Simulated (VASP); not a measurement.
Input of a VASP 6.6.1 run:

File INCAR:

```
PREC = Accurate ; ENCUT = 500
EDIFF = 1E-6 ; ISMEAR = 0
SIGMA = 0.2 ; LREAL = False
LASPH = True ; NELM = 200
ALGO = Normal ; ISIF = 2
LWAVE = False ; LCHARG = False
GGA = PE ; NBANDS = 38
GGA_COMPAT = False ; LMAXMIX = 6
```

KPOINTS

```
regular mesh
0
Gamma
  4 4 4
```

The input POSCAR:

```
LaH2Rh3
1.0
    2.5838149698     -5.2993493821      0.0000000000
    2.5838149698      5.2993493821      0.0000000000
    0.0000000000      0.0000000000      2.9157811124
La H Rh
1 2 3
Direct
    0.5000000000      0.5000000000      0.0000000000
    0.0000000000      0.5000000000      0.5000000000
    0.5000000000      0.0000000000      0.5000000000
    0.2174175964      0.7825824036      0.0000000000
    0.7825824036      0.2174175964      0.0000000000
    0.0000000000      0.0000000000      0.5000000000
```

Potentials or basis: VASP PAW PBE potentials, release 64 (La, H, Rh_pv).

Command:

```sh
$ cat potpaw_PBE.64/La/POTCAR potpaw_PBE.64/H/POTCAR potpaw_PBE.64/Rh_pv/POTCAR > POTCAR
$ mpirun -np 1 vasp_std > vasp.out
```

(1) What does it give for the pressure?

(2) What does it give for the largest force?

(3) Predict the band gap on the k mesh.

## Answers

(1) -0.1 GPa.

(2) 0.017 eV/Å.

(3) zero (bands 29 and 30 overlap by 1.05 eV).

Caveat: the k points lie up to 0.54 Å⁻¹ apart, too coarse for converged energies and pressures of a metal; spin-orbit coupling is left out, which moves the levels of the heavy elements.

The PBE single point behind this (6 atoms in its input) took 84 s of wall time on one MPI rank of Intel Xeon (Emerald Rapids). The host was shared with other jobs.
